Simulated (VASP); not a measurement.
Write the native input for VASP 6.6.1 that does the following.

```
Task                   : single point
Functional             : PBE
Dispersion             : D3(BJ)
Potentials or basis    : VASP PAW PBE potentials, release 64 (Sb_d_GW, Ga_d, O_h, C_h)
Cutoff                 : 1000 eV
k mesh                 : 6 × 6 × 1
Occupations            : gaussian, width 0.1 eV
Spin                   : no spin polarisation
Dipole correction      : yes
Further INCAR settings : ALGO = Normal; EDIFF = 1e-06; NBANDS = 42; NELMDL = -8
```

The structure of Ga2Sb2CO lies in POSCAR:

```
Ga2Sb2CO
1.0
    4.3343814621      0.0000000000      0.0000000000
   -2.1671907311      3.7536844559      0.0000000000
    0.0000000000      0.0000000000     23.3197422777
Sb Ga O C
2 2 1 1
Direct
    0.0000000000      0.0000000000      0.1715284823
    0.3333333333      0.6666666667      0.3301590654
    0.3333333333      0.6666666667      0.2094685204
    0.6666666667      0.3333333333      0.3632005095
    1.0000000000      1.0000000000      0.4961350833
    1.0000000000      1.0000000000      0.5454495220
```

One way to write it, as run:

INCAR

```
SYSTEM = Ga2Sb2CO
ALGO = Normal
DIPOL = 0.5 0.5 0.353
EDIFF = 1E-6
ENCUT = 1000
GGA = PE
GGA_COMPAT = .FALSE.
IDIPOL = 3
ISIF = 2
ISMEAR = 0
IVDW = 12
LASPH = .TRUE.
LCHARG = .TRUE.
LDIPOL = .TRUE.
LELF = .TRUE.
LREAL = .FALSE.
LVACPOTAV = .TRUE.
LVHAR = .TRUE.
LWAVE = .FALSE.
NBANDS = 42
NELM = 120
NELMDL = -8
PREC = Accurate
SIGMA = 0.1
```

KPOINTS

```
k-points
0
G
  6 6 1
  0 0 0
```

Potentials or basis: VASP PAW PBE potentials, release 64 (Sb_d_GW, Ga_d, O_h, C_h).

Launch:

```console
$ cat potpaw_PBE.64/Sb_d_GW/POTCAR potpaw_PBE.64/Ga_d/POTCAR potpaw_PBE.64/O_h/POTCAR potpaw_PBE.64/C_h/POTCAR > POTCAR
$ mpirun -np 1 vasp_std > vasp.out
```

Results of the run:

The largest force is 1.492 eV/Å, the band gap on the k mesh is 0.02 eV (least direct gap 0.15 eV) and the dispersion energy per atom is -0.167 eV.

Caveat: spin-orbit coupling is left out, which moves the levels of the heavy elements.

Run time: 22 min on 1 thread of AMD EPYC 7R43 64-Core Processor (Zen 3), with other jobs on the host, peak memory 1.2 GiB.
